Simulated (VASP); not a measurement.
Wanted: the native input for a VASP 6.6.1 run.

| Property | Result |
| --- | --- |
| Task | relaxation of cell and atoms |
| Functional | PBE |
| Potentials or basis | VASP PAW PBE potentials, release 64 (Ho_3, O), 4f in core |
| Cutoff | 600 eV |
| k mesh | 10 × 10 × 10 |
| Occupations | gaussian, width 0.1 eV |
| Spin | no spin polarisation |
| Dipole correction | no |
| Mended | yes |
| Further INCAR settings | ALGO = Normal; EDIFF = 1e-07; IBRION = 2; EDIFFG = -0.01; NSW = 100; ISIF = 3 |

The structure of HoO3 lies in POSCAR:

```
HoO3
1.0
    4.4015042984      0.0000000000      0.0000000000
    0.0000000000      4.4015042984      0.0000000000
    0.0000000000      0.0000000000      4.4015042984
Ho O
1 3
Direct
    0.5000000000      0.5000000000      0.5000000000
    0.5000000000      0.5000000000      0.0000000000
    0.0000000000      0.5000000000      0.5000000000
    0.5000000000      0.0000000000      0.5000000000
```

The cell was built from a structure type or drawn by symmetry, and may not be a known phase.

The input as run:

INCAR

```
ALGO = Normal ; EDIFF = 1E-7
EDIFFG = -0.01 ; ENCUT = 600
GGA = PE ; GGA_COMPAT = F
IBRION = 2 ; ISIF = 3
ISMEAR = 0 ; LASPH = T
LCHARG = F ; LMAXMIX = 6
LREAL = F ; LWAVE = F
NELM = 200 ; NELMIN = 4
NSW = 100 ; PREC = Accurate
SIGMA = 0.1
```

KPOINTS

```
k-points
0
Gamma
  10 10 10
```

Potentials or basis: VASP PAW PBE potentials, release 64 (Ho_3, O), 4f in core.

Run with:

```console
$ cat potpaw_PBE.64/Ho_3/POTCAR potpaw_PBE.64/O/POTCAR > POTCAR
$ mpirun -np 1 vasp_std > vasp.out
```

It gave:

```json
{
  "Relaxed volume": "21.69 Å³/atom",
  "Relaxed cell": "a = 4.427 Å, b = 4.427 Å, c = 4.427 Å, α = 90.00°, β = 90.00°, γ = 90.00°",
  "Space group after relaxing (to 0.1 Å)": "Pm-3m (No. 221)",
  "Energy gained by relaxing": "1.2 meV/atom",
  "Ionic steps": "3",
  "Pressure after relaxing": "0.0 GPa",
  "Band gap on the k mesh": "zero (an odd number of electrons rules out a gap without spin polarisation)"
}
```

Caveat: spin-orbit coupling is left out, which moves the levels of the heavy elements; the 4f electrons are frozen in the core, so they carry no moment and show no levels; an odd number of electrons without spin polarisation forces a metal; a magnetic or distorted state may lie lower; the run has no spin polarisation.

It took 76 s on 1 thread of Intel(R) Xeon(R) 6975P-C (Granite Rapids), on a shared host, peak memory 0.26 GiB.
